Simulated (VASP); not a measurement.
## Ga4SbP3: single point with r2SCAN

Ga4SbP3:

```
P Sb Ga
1.0
     3.96344    0.00000    0.00000
    -1.98172    3.43244    0.00000
     0.00000    0.00000   13.09153
P Sb Ga
3 1 4
Cartesian
  1.9817 1.1441 -0.1436
  1.9817 1.1441 6.6888
  0.0000 2.2883 9.8180
  0.0000 2.2883 3.2418
  1.9817 1.1441 10.5666
  1.9817 1.1441 4.3392
  0.0000 2.2883 7.4414
  0.0000 2.2883 0.5953
```

```
Program                : VASP 6.6.1
Task                   : single point
Functional             : r2SCAN
Potentials or basis    : VASP PAW PBE potentials, release 64 (P, Sb, Ga_d)
Cutoff                 : 520 eV
k mesh                 : 12 × 12 × 2
Occupations            : fermi-dirac, width 0.02 eV
Spin                   : no spin polarisation
Dipole correction      : no
Further INCAR settings : ALGO = Normal; EDIFF = 1e-07; NBANDS = 46
```

* Pressure: 0.0 GPa
* Largest force: 0.052 eV/Å
* Band gap on the k mesh: zero (bands 36 and 37 overlap by 0.02 eV)

Forces in eV/Å, atoms in the order of the input:
```
P    0.000  0.000 -0.033
P    0.000  0.000  0.006
P    0.000  0.000 -0.023
Sb   0.000  0.000  0.033
Ga   0.000  0.000  0.030
Ga   0.000  0.000 -0.052
Ga   0.000  0.000  0.000
Ga   0.000  0.000  0.039
```

Stress tensor (GPa, compression positive):
```
-0.13  0.00  0.00
 0.00 -0.13  0.00
 0.00  0.00  0.14
```

Levels at points of the mesh, in eV from the Fermi level:
```csv
k point,band 32,band 33,band 34,band 35,band 36,band 37,band 38,band 39,band 40,band 41
"(0.00, 0.00, 0.00)",-1.77,-1.77,-1.33,-0.11,0.01,0.01,0.39,0.59,2.27,2.51
"(0.50, 0.00, 0.00)",-3.55,-3.46,-3.04,-3.03,-1.75,0.33,0.52,0.86,1.70,1.94
"(0.00, 0.00, 0.50)",-2.29,-1.72,-1.72,-0.07,-0.01,-0.01,0.48,1.15,2.64,2.64
"(0.50, 0.00, 0.50)",-3.66,-3.24,-2.91,-2.88,-1.81,0.39,0.56,0.72,1.21,2.64
```

It took 23 min on 1 thread of Intel(R) Xeon(R) Processor (Emerald Rapids) (shared host), peak memory 0.49 GiB.

Caveat: semilocal functionals underestimate gaps, and a narrow one can read as zero; the PAW data sets were made with another functional, which shifts forces and pressure a little; spin-orbit coupling is left out, which moves the levels of the heavy elements.
